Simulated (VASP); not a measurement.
# O in VASP: notebook

The runs below take O through single point, with PBE+D3(BJ).

Program: VASP 6.6.1. These are calculated values, not measurements. Logs are shortened: lines on timing, memory, paths and dates and some standing lists are left out, and cuts for length are marked.

### Step 1. The cell of the first run

The cell holds a disordered packing, 12 atoms: a = 7.157 Å, b = 7.157 Å, c = 7.157 Å, α = 90.00°, β = 90.00°, γ = 90.00°.

### Step 2. Single point, PBE+D3(BJ), collinear spin, ferromagnetic start

File INCAR:

```
ALGO = Normal
EDIFF = 1E-6
ENCUT = 1000
GGA = PE
GGA_COMPAT = False
ISIF = 2
ISMEAR = -1
ISPIN = 2
IVDW = 12
LASPH = True
LCHARG = False
LORBIT = 11
LREAL = False
LWAVE = False
MAGMOM = 1 1 1 1 1 1 1 1 1 1 1 1
NBANDS = 52
NELM = 200
PREC = Accurate
SIGMA = 0.05
```

File KPOINTS:

```
k-points
0
Gamma
  1 1 1
```

File POSCAR:

```
O
1.0
    7.1569970000      0.0000000000      0.0000000000
    0.0000000000      7.1569970000      0.0000000000
    0.0000000000      0.0000000000      7.1569970000
O
12
Direct
    0.1176298862      0.0437309470      0.7523675818
    0.1740171643      0.1798697927      0.6664440363
    0.7671564214      0.9198512794      0.2287139397
    0.7437192333      0.7871414546      0.1241988602
    0.5366197158      0.8642949577      0.6381100194
    0.4504694628      0.7777692216      0.5193937918
    0.2946658146      0.1531320378      0.2170055191
    0.2041755080      0.2967182685      0.1997130474
    0.5756704562      0.4066165429      0.7574239637
    0.5588390307      0.4327491774      0.9253024854
    1.0405031594      0.5967031780      0.5457176571
    0.9049399472      0.5292783424      0.4678859982
```

Potentials or basis: VASP PAW PBE potentials, release 64 (O_h).

Started as:

```bash
cat potpaw_PBE.64/O_h/POTCAR > POTCAR
mpirun -np 1 vasp_gam > vasp.out
```

OUTCAR:

```text
EDIFF = 1E-6
   ENCUT = 1000
   GGA = PE
   ISIF = 2
   ISMEAR = -1
   ISPIN = 2
   IVDW = 12
   LASPH = True
   LORBIT = 11
   LREAL = False
   NELM = 200
   PREC = Accurate
 IVDW          = 12

 ion  position               nearest neighbor table
   1  0.118  0.044  0.752-   2 1.22
   2  0.174  0.180  0.666-   1 1.22
   3  0.767  0.920  0.229-   4 1.22
   4  0.744  0.787  0.124-   3 1.22
   5  0.537  0.864  0.638-   6 1.22
   6  0.450  0.778  0.519-   5 1.22
   7  0.295  0.153  0.217-   8 1.22
   8  0.204  0.297  0.200-   7 1.22
   9  0.576  0.407  0.757-  10 1.22
  10  0.559  0.433  0.925-   9 1.22
  11  0.041  0.597  0.546-  12 1.22
  12  0.905  0.529  0.468-  11 1.22

  LATTYP: Found a simple cubic cell.
 ALAT       =     7.1569970000

  Lattice vectors:

 A1 = (   7.1569970000,   0.0000000000,   0.0000000000)
 A2 = (   0.0000000000,   7.1569970000,   0.0000000000)
 A3 = (   0.0000000000,   0.0000000000,   7.1569970000)

Analysis of symmetry for initial positions (statically):
=====================================================================
 Subroutine PRICEL returns:
 Original cell was already a primitive cell.

 Routine SETGRP: Setting up the symmetry group for a
 simple cubic supercell.

 Subroutine GETGRP returns: Found  1 space group operations
 (whereof  1 operations were pure point group operations)
 out of a pool of 48 trial point group operations.

The static configuration has the point symmetry C_1 .

Analysis of symmetry for dynamics (positions and initial velocities):
=====================================================================
 Subroutine PRICEL returns:
 Original cell was already a primitive cell.

 Routine SETGRP: Setting up the symmetry group for a
 simple cubic supercell.

 Subroutine GETGRP returns: Found  1 space group operations
 (whereof  1 operations were pure point group operations)
 out of a pool of 48 trial point group operations.

The dynamic configuration has the point symmetry C_1 .

Analysis of structural, dynamic, and magnetic symmetry:
=====================================================================
 Subroutine PRICEL returns:
 Original cell was already a primitive cell.

 Routine SETGRP: Setting up the symmetry group for a
 simple cubic supercell.

 Subroutine GETGRP returns: Found  1 space group operations
 (whereof  1 operations were pure point group operations)
 out of a pool of 48 trial point group operations.

The overall configuration has the point symmetry C_1 .

 Subroutine INISYM returns: Found  1 space group operations
 (whereof  1 operations are pure point group operations),
 and found     1 'primitive' translations

----------------------------------------------------------------------------------------

                                     Primitive cell

  volume of cell :     366.6000

  direct lattice vectors                    reciprocal lattice vectors
     7.156997000  0.000000000  0.000000000     0.139723406  0.000000000  0.000000000
     0.000000000  7.156997000  0.000000000     0.000000000  0.139723406  0.000000000
     0.000000000  0.000000000  7.156997000     0.000000000  0.000000000  0.139723406

  length of vectors
     7.156997000  7.156997000  7.156997000     0.139723406  0.139723406  0.139723406

  position of ions in fractional coordinates (direct lattice)
     0.117629886  0.043730947  0.752367582
     0.174017164  0.179869793  0.666444036
     0.767156421  0.919851279  0.228713940
     0.743719233  0.787141455  0.124198860
     0.536619716  0.864294958  0.638110019
     0.450469463  0.777769222  0.519393792
     0.294665815  0.153132038  0.217005519
[... 55 lines left out ...]
   ions per type =              12
   NGX,Y,Z   is equivalent  to a cutoff of  18.58, 18.58, 18.58 a.u.
   NGXF,Y,Z  is equivalent  to a cutoff of  37.17, 37.17, 37.17 a.u.
 SYSTEM =  unknown system
   PREC   = accura    normal or accurate (medium, high low for compatibility)
   ISTART =      0    job   : 0-new  1-cont  2-samecut
   ICHARG =      2    charge: 1-file 2-atom 10-const
   ISPIN  =      2    spin polarized calculation?
   LNONCOLLINEAR =      F non collinear calculations
   LSORBIT =      F    spin-orbit coupling
   LASPH  =      T    aspherical Exc in radial PAW
   ENCUT  = 1000.0 eV  73.50 Ry    8.57 a.u.  18.45 18.45 18.45*2*pi/ulx,y,z
   NELM   =    200;   NELMIN=  2; NELMDL= -5     # of ELM steps
   EDIFF  = 0.1E-05   stopping-criterion for ELM
   LREAL  =      F    real-space projection
   EDIFFG = 0.1E-04   stopping-criterion for IOM
   NSW    =      0    number of steps for IOM
   IBRION =     -1    ionic relax: 0-MD 1-quasi-New 2-CG
   NFREE  =      0    steps in history (QN), initial steepest desc. (CG)
   ISIF   =      2    stress and relaxation
   ISYM   =      2    0-nonsym 1-usesym 2-fastsym
   POTIM  = 0.5000    time-step for ionic-motion
   TEBEG  =    0.0;   TEEND  =   0.0 temperature during run
   PSTRESS=    0.0 pullay stress
   NELECT =      72.0000    total number of electrons
   NUPDOWN=      -1.0000    fix difference up-down
   EMIN   =  10.00;   EMAX   =-10.00  energy-range for DOS
   EFERMI =   0.00;   METHOD = LEGACY
   ISMEAR =    -1;   SIGMA  =   0.05  broadening in eV -4-tet -1-fermi 0-gaus
   EFERMI_NEDOS =   21; number of points for ismear=-14 and -15
   IALGO  =     38    algorithm
   IMIX   =      4    mixing-type and parameters
     AMIX     =   0.40;   BMIX     =  1.00
     AMIX_MAG =   1.60;   BMIX_MAG =  1.00
  volume/ion in A,a.u.               =      30.55       206.16
  Fermi-wavevector in a.u.,A,eV,Ry     =   0.951601  1.798265 12.320677  0.905544
  Thomas-Fermi vector in A             =   2.080086
   LORBIT       =     11    0 simple, 1 ext, 2 COOP (PROOUT), +10 PAW based schemes
   GGA     = PE    functional components
   LHFCALC =     F    Hartree Fock is set to
   AEXX    =    0.0000 exact exchange contribution
   IVDW    =    12    specifies the selected vdW correction
   LEPSILON=     F    determine dielectric tensor
   LRPA    =     F    only Hartree local field effects (RPA)
 spin polarized calculation
  energy-cutoff  :     1000.00
  volume of cell :      366.60
 maximum number of plane-waves:     13097
 NGX is ok and might be reduce to    80

 number of electron      72.0000002 magnetization      12.0000002

 Free energy of the ion-electron system (eV)
  ---------------------------------------------------
  ext. energy  EPLUGINS =         0.00000000
  ---------------------------------------------------
  free energy    TOTEN  =       -60.38989563 eV

  energy without entropy =      -60.38989562  energy(sigma->0) =      -60.38989562

 E-fermi :  -3.1663     XC(G=0):  -5.2453

 val. band max:       -4.1630729822   @ k =   0.0000   0.0000   0.0000
 cond. band min:      -2.1857689668   @ k =   0.0000   0.0000   0.0000
 fundamental gap:      1.9773040155
 Fermi energy:        -3.1662618878

 spin component 1

 k-point     1 :       0.0000    0.0000    0.0000
  band No.  band energies     occupation
      1     -30.1296      1.00000
      2     -30.1080      1.00000
      3     -30.0970      1.00000
      4     -30.0685      1.00000
      5     -30.0649      1.00000
      6     -30.0403      1.00000
[... 40 lines left out ...]
     47       4.0092      0.00000
     48       4.0504      0.00000
 Fermi energy:        -3.1662618878

 spin component 2

 k-point     1 :       0.0000    0.0000    0.0000
  band No.  band energies     occupation
      1     -28.9421      1.00000
      2     -28.9192      1.00000
      3     -28.9087      1.00000
      4     -28.8790      1.00000
      5     -28.8753      1.00000
      6     -28.8489      1.00000
[... 40 lines left out ...]
     47       4.4248      0.00000
     48       4.5106      0.00000
 [bands above 48 left out]

------------------------ aborting loop because EDIFF is reached ----------------------------------------

 Edisp (eV)   -0.27442

 E8    (eV) :    -0.0618

  FORCE on cell =-STRESS in cart. coord.  units (eV):
  Direction    XX          YY          ZZ          XY          YZ          ZX
  --------------------------------------------------------------------------------------
  -------------------------------------------------------------------------------------
  Total      -0.29069    -0.62700    -0.54511     0.03636    -0.06878    -0.02135
  in kB      -1.27041    -2.74024    -2.38234     0.15891    -0.30057    -0.09332
  external pressure =       -2.13 kB  Pullay stress =        0.00 kB

 VOLUME and BASIS-vectors are now :
 -----------------------------------------------------------------------------
  energy-cutoff  :     1000.00
  volume of cell :      366.60
      direct lattice vectors                 reciprocal lattice vectors
     7.156997000  0.000000000  0.000000000     0.139723406  0.000000000  0.000000000
     0.000000000  7.156997000  0.000000000     0.000000000  0.139723406  0.000000000
     0.000000000  0.000000000  7.156997000     0.000000000  0.000000000  0.139723406

 POSITION                                       TOTAL-FORCE (eV/Angst)
 -----------------------------------------------------------------------------------
      0.84188      0.31298      5.38469         0.035148      0.114239     -0.061974
      1.24544      1.28733      4.76974        -0.054660     -0.120802      0.080372
      5.49054      6.58337      1.63690        -0.001695     -0.087409     -0.082727
      5.32280      5.63357      0.88889         0.012226      0.112903      0.057363
      3.84059      6.18576      4.56695         0.003895     -0.007419     -0.005212
      3.22401      5.56649      3.71730         0.005302      0.016257      0.004799
      2.10892      1.09597      1.55311        -0.078813      0.132103     -0.016299
      1.46128      2.12361      1.42935         0.083698     -0.145431      0.009330
      4.12007      2.91015      5.42088        -0.011827      0.014041      0.200798
      3.99961      3.09718      6.62239         0.011555     -0.040427     -0.192389
      0.28988      4.27060      3.90570         0.021551      0.023086      0.021237
      6.47665      3.78804      3.34866        -0.026379     -0.011141     -0.015299
 -----------------------------------------------------------------------------------
    total drift:                                0.002228     -0.001030      0.001822

  FREE ENERGIE OF THE ION-ELECTRON SYSTEM (eV)
  ---------------------------------------------------
  free  energy   TOTEN  =       -60.6643185485 eV

  energy  without entropy=      -60.6643185378  energy(sigma->0) =      -60.66431854

 total charge

# of ion       s       p       d       tot
------------------------------------------
    1        1.090   2.216   0.000   3.305
    2        1.090   2.216   0.000   3.306
    3        1.089   2.216   0.000   3.306
    4        1.090   2.215   0.000   3.305
    5        1.089   2.218   0.000   3.307
    6        1.090   2.217   0.000   3.307
    7        1.090   2.215   0.000   3.305
    8        1.090   2.216   0.000   3.305
    9        1.090   2.215   0.000   3.305
   10        1.090   2.215   0.000   3.305
   11        1.090   2.217   0.000   3.307
   12        1.089   2.218   0.000   3.307
--------------------------------------------------
tot         13.076  26.594   0.000  39.671

 magnetization (x)

# of ion       s       p       d       tot
------------------------------------------
    1        0.013   0.607   0.000   0.621
    2        0.013   0.607   0.000   0.620
    3        0.013   0.605   0.000   0.619
    4        0.014   0.609   0.000   0.622
    5        0.013   0.606   0.000   0.619
    6        0.014   0.608   0.000   0.622
    7        0.014   0.607   0.000   0.621
    8        0.013   0.607   0.000   0.620
    9        0.014   0.608   0.000   0.622
   10        0.013   0.607   0.000   0.621
   11        0.014   0.607   0.000   0.621
   12        0.014   0.607   0.000   0.621
--------------------------------------------------
tot          0.163   7.285   0.000   7.448
```

It took 3.9 min on 1 thread of AMD EPYC 7R43 (Zen 3), shared host; peak memory 1.2 GiB.

What came out:

```
Free energy                                           : -60.6643 eV
Pressure                                              : -0.2 GPa
Largest force                                         : 0.202 eV/Å
Net moment                                            : 12.00 μB per cell
Site moments                                          : O +0.62 μB
Valence electrons inside the program's atomic spheres : O 3.31
Dispersion energy per atom                            : -0.023 eV
```

Forces in eV/Å, atoms in the order of the input:
```
O    0.035  0.114 -0.062
O   -0.055 -0.121  0.080
O   -0.002 -0.087 -0.083
O    0.012  0.113  0.057
O    0.004 -0.007 -0.005
O    0.005  0.016  0.005
O   -0.079  0.132 -0.016
O    0.084 -0.145  0.009
O   -0.012  0.014  0.201
O    0.012 -0.040 -0.192
O    0.022  0.023  0.021
O   -0.026 -0.011 -0.015
```

Levels at points of the mesh, in eV from the Fermi level:
Spin up:
```tsv
k point	band 39	band 40	band 41	band 42	band 43	band 44	band 45	band 46
(0.00, 0.00, 0.00)	-1.08	-1.07	-1.04	-1.00	4.74	6.47	6.67	6.88
```
Spin down:
| k point | band 26 | band 27 | band 28 | band 29 | band 30 | band 31 | band 32 | band 33 | band 34 | band 35 |
| --- | --- | --- | --- | --- | --- | --- | --- | --- | --- | --- |
| (0.00, 0.00, 0.00) | -5.68 | -5.65 | -5.63 | -5.58 | -5.56 | 0.98 | 1.04 | 1.09 | 1.09 | 1.13 |

Caveat: the k points lie up to 0.88 Å⁻¹ apart, too coarse for converged energies, forces and pressures.

### Step 3. Single point, PBE+D3(BJ), collinear spin, ferromagnetic start

File INCAR:

```
SYSTEM = O
PREC = Accurate ; ENCUT = 1000
EDIFF = 1E-6 ; ISMEAR = -1
SIGMA = 0.05 ; LREAL = .FALSE.
LASPH = .TRUE. ; NELM = 200
ALGO = Normal ; ISIF = 2
LWAVE = .FALSE. ; LCHARG = .FALSE.
ISPIN = 2 ; MAGMOM = 0.56 0.56 0.56 0.56 0.56 0.56 0.56 0.56 0.56 0.56 0.56 0.56
LORBIT = 11 ; GGA = PE
IVDW = 12 ; NBANDS = 52
GGA_COMPAT = .FALSE.
```

File KPOINTS:

```
regular mesh
0
G
  1 1 1
  0 0 0
```

File POSCAR:

```
O
1.0
    7.1569970000      0.0000000000      0.0000000000
    0.0000000000      7.1569970000      0.0000000000
    0.0000000000      0.0000000000      7.1569970000
O
12
Direct
    0.1093335655      0.1958642710      0.7431887983
   -0.0029621362      0.0914629418      0.6684367759
    0.4569793728      0.8668020959      0.1422803447
    0.6171722581      0.8195616122      0.1745564515
    0.5004333521      0.8447118254      0.6901218486
    0.4186672148      0.6953055870      0.7368313833
    0.0676261287      0.2885428064      0.2110661776
    0.0690233627      0.1225653720      0.2471707058
    0.5739977256      0.2197010841      0.7833732500
    0.7236694385      0.2180244033      0.8681015236
    0.8144756802      0.6717342483      0.7153000064
    0.7527598517      0.5927346344      0.5756185171
```

Potentials or basis: VASP PAW PBE potentials, release 64 (O_h).

Started as:

```bash
cat potpaw_PBE.64/O_h/POTCAR > POTCAR
mpirun -np 1 vasp_gam > vasp.out
```

OUTCAR:

```text
SYSTEM = O
   PREC = Accurate
   ENCUT = 1000
   EDIFF = 1E-6
   ISMEAR = -1
   LREAL = .FALSE.
   LASPH = .TRUE.
   NELM = 200
   ISIF = 2
   ISPIN = 2
   LORBIT = 11
   GGA = PE
   IVDW = 12
 IVDW          = 12

 ion  position               nearest neighbor table
   1  0.109  0.196  0.743-   2 1.22
   2  0.997  0.091  0.668-   1 1.22
   3  0.457  0.867  0.142-   4 1.22
   4  0.617  0.820  0.175-   3 1.22
   5  0.500  0.845  0.690-   6 1.26
   6  0.419  0.695  0.737-   5 1.26
   7  0.068  0.289  0.211-   8 1.22
   8  0.069  0.123  0.247-   7 1.22
   9  0.574  0.220  0.783-  10 1.23
  10  0.724  0.218  0.868-   9 1.23
  11  0.814  0.672  0.715-  12 1.23
  12  0.753  0.593  0.576-  11 1.23

  LATTYP: Found a simple cubic cell.
 ALAT       =     7.1569970000
[... 345 lines left out ...]
 -----------------------------------------------------------------------------------
    total drift:                               -0.001517      0.000464      0.003255

  FREE ENERGIE OF THE ION-ELECTRON SYSTEM (eV)
  ---------------------------------------------------
  free  energy   TOTEN  =       -60.3003286285 eV

  energy  without entropy=      -60.3003283147  energy(sigma->0) =      -60.30032847

 total charge

# of ion       s       p       d       tot
------------------------------------------
    1        1.090   2.216   0.000   3.306
    2        1.090   2.217   0.000   3.308
    3        1.089   2.219   0.000   3.308
    4        1.089   2.218   0.000   3.308
    5        1.096   2.186   0.000   3.282
    6        1.095   2.185   0.000   3.280
    7        1.089   2.220   0.000   3.309
    8        1.089   2.220   0.000   3.309
    9        1.092   2.207   0.000   3.299
   10        1.091   2.210   0.000   3.302
   11        1.091   2.210   0.000   3.301
   12        1.091   2.210   0.000   3.301
--------------------------------------------------
tot         13.092  26.519   0.000  39.612

 magnetization (x)

# of ion       s       p       d       tot
------------------------------------------
    1        0.013   0.603   0.000   0.617
    2        0.014   0.612   0.000   0.626
    3        0.014   0.607   0.000   0.620
    4        0.014   0.607   0.000   0.620
    5        0.014   0.611   0.000   0.624
    6        0.013   0.606   0.000   0.619
    7        0.013   0.607   0.000   0.620
    8        0.014   0.608   0.000   0.621
    9        0.014   0.607   0.000   0.621
   10        0.013   0.609   0.000   0.622
   11        0.014   0.609   0.000   0.623
   12        0.013   0.606   0.000   0.619
--------------------------------------------------
tot          0.163   7.292   0.000   7.455
```

stdout:

```text
POSCAR found type information on POSCAR O
 POSCAR found :  1 types and      12 ions
 scaLAPACK will be used
 LDA part: xc-table for (Slater+PW92), standard interpolation
 POSCAR, INCAR and KPOINTS ok, starting setup
 FFT: planning ... GRIDC
 FFT: planning ... GRID_SOFT
 FFT: planning ... GRID
 WAVECAR not read
 entering main loop
```

It took 2.3 min on 1 thread of Intel Xeon 6975P-C (Granite Rapids), shared host; peak memory 1.2 GiB.

Results:

| Item | Value |
| --- | --- |
| Free energy | -60.3003 eV |
| Pressure | -0.4 GPa |
| Largest force | 2.880 eV/Å |
| Net moment | 12.00 μB per cell |
| Site moments | O +0.62, +0.63 (each value once) μB |
| Valence electrons inside the program's atomic spheres | O 3.31, 3.28, 3.30 (each value once) |
| Dispersion energy per atom | -0.024 eV |

Forces on the atoms (eV/Å):
```
O   -0.072 -0.110 -0.071
O    0.358 -0.016 -0.084
O   -0.093  0.055  0.015
O    0.106 -0.034  0.026
O   -1.722 -2.195  0.714
O    1.075  2.388 -0.681
O   -0.008  0.233 -0.039
O    0.009 -0.227 -0.006
O    0.690  0.075  0.411
O   -0.970  0.135 -0.180
O    0.052 -0.574 -0.692
O    0.575  0.271  0.588
```

Stress tensor (GPa, compression positive):
```
 0.02 -1.07 -0.41
-1.07 -0.89  0.28
-0.41  0.28 -0.32
```

Levels at points of the mesh, in eV from the Fermi level:
Spin up:
| k point | band 38 | band 39 | band 40 | band 41 | band 42 | band 43 | band 44 | band 45 | band 46 | band 47 |
| --- | --- | --- | --- | --- | --- | --- | --- | --- | --- | --- |
| (0.00, 0.00, 0.00) | -1.03 | -0.98 | -0.94 | -0.92 | -0.78 | 4.85 | 6.40 | 6.67 | 6.89 | 7.15 |
Spin down:
| k point | band 26 | band 27 | band 28 | band 29 | band 30 | band 31 | band 32 | band 33 | band 34 | band 35 |
| --- | --- | --- | --- | --- | --- | --- | --- | --- | --- | --- |
| (0.00, 0.00, 0.00) | -5.51 | -5.44 | -5.27 | -5.22 | -4.74 | 0.79 | 0.86 | 0.93 | 1.02 | 1.18 |

Caveat: the k points lie up to 0.88 Å⁻¹ apart, too coarse for converged energies, forces and pressures.
